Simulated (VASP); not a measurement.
Here is a VASP 6.6.1 calculation.

The input INCAR:

```
SYSTEM = B3O
ALGO = Normal ; EDIFF = 1E-6
ENCUT = 600 ; GGA = PE
GGA_COMPAT = .FALSE. ; ISIF = 2
ISMEAR = 0 ; LASPH = .TRUE.
LCHARG = .FALSE. ; LREAL = .FALSE.
LWAVE = .FALSE. ; NBANDS = 25
NELM = 120 ; PREC = Accurate
SIGMA = 0.1
```

The input KPOINTS:

```
k-points
0
G
  6 6 6
  0 0 0
```

File POSCAR:

```
B3O
1.0
    2.1626876958      1.2486283233      3.6395521541
   -2.1626876958      1.2486283233      3.6395521541
    0.0000000000     -2.4972566467      3.6395521541
B O
6 2
Direct
    0.1775000000      0.3225000000      0.7500000000
    0.7500000000      0.1775000000      0.3225000000
    0.3225000000      0.7500000000      0.1775000000
    0.8225000000      0.6775000000      0.2500000000
    0.2500000000      0.8225000000      0.6775000000
    0.6775000000      0.2500000000      0.8225000000
    0.5000000000      0.5000000000      0.5000000000
    0.0000000000      0.0000000000      0.0000000000
```

Potentials or basis: VASP PAW PBE potentials, release 64 (B, O).

Launch:

```console
$ cat potpaw_PBE.64/B/POTCAR potpaw_PBE.64/O/POTCAR > POTCAR
$ mpirun -np 1 vasp_std > vasp.out
```

Q: What does it give for the band gap on the k mesh?

A: Zero (bands 15 and 16 overlap by 2.17 eV).

Q: What does it give for the pressure?

A: 45.4 GPa.

Q: Estimate the largest force.

A: 1.845 eV/Å.

Stress tensor (GPa, compression positive):
```
47.42  0.00  0.00
 0.00 47.42  0.00
 0.00  0.00 41.32
```

Caveat: the stress differs along the axes, from 41 to 47 GPa; forces of over 1 eV/Å act on the atoms, so gaps and moduli don't describe the material at rest.

The PBE single point behind this (8 atoms in its input) needed 1.7 min of wall time on one MPI rank of Intel Xeon 8481C. The host was shared with other jobs.
